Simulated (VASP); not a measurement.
# Nb (Fm-3m) in VASP: single point with PBEsol

Aim: the single point of Nb with PBEsol.

Everything below comes from runs of VASP 6.6.1. Logs are shortened: lines on timing, memory, paths and dates and some standing lists are left out, and cuts for length are marked.

### 1 The cell of the first run

Symmetry: Fm-3m, No. 225, cubic system. Conventional cell: a = 4.170 Å, b = 4.170 Å, c = 4.170 Å, α = 90.00°, β = 90.00°, γ = 90.00°. Within 3.9 Å of Nb (site symmetry m-3m) lie 12 Nb at 2.95 Å.

This isn't the form of Nb at room conditions, which is bcc.

### 2 Single point, PBEsol

File INCAR:

```
SYSTEM = Nb
  PREC = Accurate
  ENCUT = 500
  EDIFF = 1E-6
  ISMEAR = 0
  SIGMA = 0.1
  LREAL = .FALSE.
  LASPH = .TRUE.
  NELM = 120
  ALGO = Normal
  ISIF = 2
  LWAVE = .FALSE.
  LCHARG = .FALSE.
  GGA = PS
  NBANDS = 12
  GGA_COMPAT = .FALSE.
```

File KPOINTS:

```
Automatic mesh
0
G
  26 26 26
  0 0 0
```

File POSCAR:

```
Nb
1.0
    0.0000000000      2.0852061398      2.0852061398
    2.0852061398      0.0000000000      2.0852061398
    2.0852061398      2.0852061398      0.0000000000
Nb
1
Direct
    0.0000000000      0.0000000000      0.0000000000
```

Potentials or basis: VASP PAW PBE potentials, release 64 (Nb_sv).

Command:

```
cat potpaw_PBE.64/Nb_sv/POTCAR > POTCAR
mpirun -np 1 vasp_std > vasp.out
```

OUTCAR:

```text
SYSTEM = Nb
   PREC = Accurate
   ENCUT = 500
   EDIFF = 1E-6
   ISMEAR = 0
   LREAL = .FALSE.
   LASPH = .TRUE.
   NELM = 120
   ISIF = 2
   GGA = PS

 ion  position               nearest neighbor table
   1  0.000  0.000  0.000-

  LATTYP: Found a face centered cubic cell.
 ALAT       =     4.1704122796

  Lattice vectors:

 A1 = (   0.0000000000,   2.0852061398,   2.0852061398)
 A2 = (   2.0852061398,   0.0000000000,   2.0852061398)
 A3 = (   2.0852061398,   2.0852061398,   0.0000000000)

Analysis of symmetry for initial positions (statically):
=====================================================================
 Subroutine PRICEL returns:
 Original cell was already a primitive cell.

 Routine SETGRP: Setting up the symmetry group for a
 face centered cubic supercell.

 Subroutine GETGRP returns: Found 48 space group operations
 (whereof 48 operations were pure point group operations)
 out of a pool of 48 trial point group operations.

The static configuration has the point symmetry O_h .

Analysis of symmetry for dynamics (positions and initial velocities):
=====================================================================
 Subroutine PRICEL returns:
 Original cell was already a primitive cell.

 Routine SETGRP: Setting up the symmetry group for a
 face centered cubic supercell.

 Subroutine GETGRP returns: Found 48 space group operations
 (whereof 48 operations were pure point group operations)
 out of a pool of 48 trial point group operations.

The dynamic configuration has the point symmetry O_h .

 Subroutine INISYM returns: Found 48 space group operations
 (whereof 48 operations are pure point group operations),
 and found     1 'primitive' translations

----------------------------------------------------------------------------------------

                                     Primitive cell

  volume of cell :      18.1333

  direct lattice vectors                    reciprocal lattice vectors
     0.000000000  2.085206140  2.085206140    -0.239784446  0.239784446  0.239784446
     2.085206140  0.000000000  2.085206140     0.239784446 -0.239784446  0.239784446
     2.085206140  2.085206140  0.000000000     0.239784446  0.239784446 -0.239784446

  length of vectors
     2.948926803  2.948926803  2.948926803     0.415318844  0.415318844  0.415318844

  position of ions in fractional coordinates (direct lattice)
     0.000000000  0.000000000  0.000000000

  ion indices of the primitive-cell ions
   primitive index   ion index
                 1           1

----------------------------------------------------------------------------------------

 KPOINTS: Automatic mesh

Automatic generation of k-mesh.
 Grid dimensions read from file:
 generate k-points for:   26   26   26

 Generating k-lattice:

  Cartesian coordinates                     Fractional coordinates (reciprocal lattice)
    -0.009222479  0.009222479  0.009222479     0.038461538  0.000000000  0.000000000
     0.009222479 -0.009222479  0.009222479     0.000000000  0.038461538  0.000000000
     0.009222479  0.009222479 -0.009222479     0.000000000  0.000000000  0.038461538

  Length of vectors
     0.015973802  0.015973802  0.015973802

  Shift w.r.t. Gamma in fractional coordinates (k-lattice)
     0.000000000  0.000000000  0.000000000

 Subroutine IBZKPT returns following result:
 ===========================================

 Found    511 irreducible k-points:

 Following reciprocal coordinates:
            Coordinates               Weight
  0.000000  0.000000  0.000000      1.000000
  0.038462  0.000000  0.000000      8.000000
  0.076923  0.000000  0.000000      8.000000
  0.115385  0.000000  0.000000      8.000000
  0.153846  0.000000  0.000000      8.000000
  0.192308  0.000000  0.000000      8.000000
[... 16 lines left out ...]
  0.346154  0.038462  0.000000     24.000000
  0.384615  0.038462  0.000000     24.000000
 [... further k-points ...]
   k-points           NKPTS =    511   k-points in BZ     NKDIM =    511   number of bands    NBANDS=     12
   number of dos      NEDOS =    301   number of ions     NIONS =      1
   total plane-waves  NPLWV =  13824
   dimension x,y,z NGX =    24 NGY =   24 NGZ =   24
   dimension x,y,z NGXF=    48 NGYF=   48 NGZF=   48
   ions per type =               1
   NGX,Y,Z   is equivalent  to a cutoff of  13.53, 13.53, 13.53 a.u.
   NGXF,Y,Z  is equivalent  to a cutoff of  27.06, 27.06, 27.06 a.u.
 SYSTEM =  Nb
   PREC   = accura    normal or accurate (medium, high low for compatibility)
   ISTART =      0    job   : 0-new  1-cont  2-samecut
   ICHARG =      2    charge: 1-file 2-atom 10-const
   ISPIN  =      1    spin polarized calculation?
   LNONCOLLINEAR =      F non collinear calculations
   LSORBIT =      F    spin-orbit coupling
   LASPH  =      T    aspherical Exc in radial PAW
   ENCUT  =  500.0 eV  36.75 Ry    6.06 a.u.   5.38  5.38  5.38*2*pi/ulx,y,z
   NELM   =    120;   NELMIN=  2; NELMDL= -5     # of ELM steps
   EDIFF  = 0.1E-05   stopping-criterion for ELM
   LREAL  =      F    real-space projection
   EDIFFG = 0.1E-04   stopping-criterion for IOM
   NSW    =      0    number of steps for IOM
   IBRION =     -1    ionic relax: 0-MD 1-quasi-New 2-CG
   NFREE  =      0    steps in history (QN), initial steepest desc. (CG)
   ISIF   =      2    stress and relaxation
   ISYM   =      2    0-nonsym 1-usesym 2-fastsym
   POTIM  = 0.5000    time-step for ionic-motion
   TEBEG  =    0.0;   TEEND  =   0.0 temperature during run
   PSTRESS=    0.0 pullay stress
   NELECT =      13.0000    total number of electrons
   NUPDOWN=      -1.0000    fix difference up-down
   EMIN   =  10.00;   EMAX   =-10.00  energy-range for DOS
   EFERMI =   0.00;   METHOD = LEGACY
   ISMEAR =     0;   SIGMA  =   0.10  broadening in eV -4-tet -1-fermi 0-gaus
   EFERMI_NEDOS =   21; number of points for ismear=-14 and -15
   IALGO  =     38    algorithm
   IMIX   =      4    mixing-type and parameters
     AMIX     =   0.40;   BMIX     =  1.00
     AMIX_MAG =   1.60;   BMIX_MAG =  1.00
  volume/ion in A,a.u.               =      18.13       122.37
  Fermi-wavevector in a.u.,A,eV,Ry     =   1.465200  2.768827 29.209143  2.146811
  Thomas-Fermi vector in A             =   2.581085
   LORBIT       =      0    0 simple, 1 ext, 2 COOP (PROOUT), +10 PAW based schemes
   GGA     = PS    functional components
   LHFCALC =     F    Hartree Fock is set to
   AEXX    =    0.0000 exact exchange contribution
   IVDW    =     0    specifies the selected vdW correction
   LEPSILON=     F    determine dielectric tensor
   LRPA    =     F    only Hartree local field effects (RPA)
 non-spin polarized calculation
 Gauss-broadening in eV      SIGMA  =   0.10
  energy-cutoff  :      500.00
  volume of cell :       18.13
 maximum number of plane-waves:       477
 NGX is ok and might be reduce to    24

 number of electron      13.0000000 magnetization

 Free energy of the ion-electron system (eV)
  ---------------------------------------------------
  ext. energy  EPLUGINS =         0.00000000
  ---------------------------------------------------
  free energy    TOTEN  =       -10.60906448 eV

  energy without entropy =      -10.60129039  energy(sigma->0) =      -10.60517744

 E-fermi :  11.3152     XC(G=0): -12.5967

 val. band max:       11.3068857635   @ k =  -0.3846   0.3077   0.0000
 cond. band min:      11.3155916409   @ k =  -0.3462   0.3462   0.0000
 fundamental gap:      0.0087058774
 Fermi energy:        11.3152108541

 k-point     1 :       0.0000    0.0000    0.0000
  band No.  band energies     occupation
      1     -43.3395      2.00000
      2     -18.6787      2.00000
      3     -18.6787      2.00000
      4     -18.6787      2.00000
      5       4.9828      2.00000
      6      11.3966      0.24969
      7      11.3966      0.24969
      8      11.3966      0.24969
      9      14.1171      0.00000
     10      14.1171      0.00000
     11      23.1846      0.00000
     12      28.0746      0.00000

 k-point     2 :       0.0385    0.0000    0.0000
  band No.  band energies     occupation
      1     -43.3363      2.00000
      2     -18.6997      2.00000
      3     -18.6813      2.00000
      4     -18.6813      2.00000
      5       5.0409      2.00000
      6      11.3497      0.62550
      7      11.4240      0.12401
      8      11.4240      0.12401
      9      14.0913      0.00000
     10      14.0913      0.00000
     11      23.3039      0.00000
     12      27.8099      0.00000

 k-point     3 :       0.0769    0.0000    0.0000
  band No.  band energies     occupation
      1     -43.3269      2.00000
      2     -18.7610      2.00000
      3     -18.6888      2.00000
      4     -18.6888      2.00000
      5       5.2116      2.00000
      6      11.2193      1.82508
      7      11.5012      0.00853
      8      11.5012      0.00853
      9      14.0224      0.00000
     10      14.0224      0.00000
     11      23.6455      0.00000
     12      27.1885      0.00000
[... 286 lines left out ...]
 k-point    23 :       0.3462    0.0385    0.0000
  band No.  band energies     occupation
      1     -43.1700      2.00000
      2     -19.6971      2.00000
      3     -18.8252      2.00000
      4     -18.8086      2.00000
      5       7.3558      2.00000
      6      11.0842      1.99891
      7      11.4589      0.04211
      8      11.5901      0.00010
      9      14.8152      0.00000
     10      15.2363      0.00000
     11      22.8000      0.00000
     12      26.0669      0.00000

 k-point    24 :       0.3846    0.0385    0.0000
  band No.  band energies     occupation
      1     -43.1482      2.00000
      2     -19.8191      2.00000
      3     -18.8394      2.00000
      4     -18.8276      2.00000
      5       7.4101      2.00000
      6      11.3007      1.16231
      7      11.4649      0.03424
      8      11.5908      0.00010
      9      15.2823      0.00000
     10      15.6183      0.00000
     11      22.4811      0.00000
     12      25.1461      0.00000

 [... further k-points ...]

------------------------ aborting loop because EDIFF is reached ----------------------------------------

  FORCE on cell =-STRESS in cart. coord.  units (eV):
  Direction    XX          YY          ZZ          XY          YZ          ZX
  --------------------------------------------------------------------------------------
  -------------------------------------------------------------------------------------
  Total       -0.0398381     -0.0398381     -0.0398381      0.0000000      0.0000000      0.0000000
  in kB       -3.5199181     -3.5199181     -3.5199181      0.0000000      0.0000000      0.0000000
  external PRESSURE =      -3.5199181 kB  Pullay stress =       0.0000000 kB

 VOLUME and BASIS-vectors are now :
 -----------------------------------------------------------------------------
  energy-cutoff  :      500.00
  volume of cell :       18.13
      direct lattice vectors                 reciprocal lattice vectors
     0.000000000  2.085206140  2.085206140    -0.239784446  0.239784446  0.239784446
     2.085206140  0.000000000  2.085206140     0.239784446 -0.239784446  0.239784446
     2.085206140  2.085206140  0.000000000     0.239784446  0.239784446 -0.239784446

 POSITION                                       TOTAL-FORCE (eV/Angst)
 -----------------------------------------------------------------------------------
      0.00000      0.00000      0.00000         0.000000     -0.000000     -0.000000
 -----------------------------------------------------------------------------------
    total drift:                               -0.000000     -0.000000     -0.000000

  FREE ENERGIE OF THE ION-ELECTRON SYSTEM (eV)
  ---------------------------------------------------
  free  energy   TOTEN  =       -10.6090644798 eV

  energy  without entropy=      -10.6012903905  energy(sigma->0) =      -10.60517744
```

Wall time 3.2 min (1 thread of Intel Xeon 8259CL, shared host); peak memory 0.19 GiB.

What came out:

```yaml
Free_energy: -10.6091 eV
Pressure: -0.4 GPa
Band_gap_on_the_k_mesh: zero (an odd number of electrons rules out a gap without spin polarisation)
```

Levels at points of the mesh, in eV from the Fermi level:
```csv
k point,band 2,band 3,band 4,band 5,band 6,band 7,band 8,band 9,band 10,band 11
"(0.00, 0.00, 0.00)",-29.99,-29.99,-29.99,-6.33,0.08,0.08,0.08,2.80,2.80,11.87
"(0.50, 0.00, 0.00)",-31.33,-30.17,-30.17,-3.98,-0.12,-0.12,1.50,4.89,4.89,10.93
"(0.50, 0.50, 0.00)",-31.24,-30.47,-30.47,-4.26,-3.49,3.79,4.86,5.49,5.49,11.50
```

Caveat: the PAW data sets were made with another functional, which shifts forces and pressure a little.
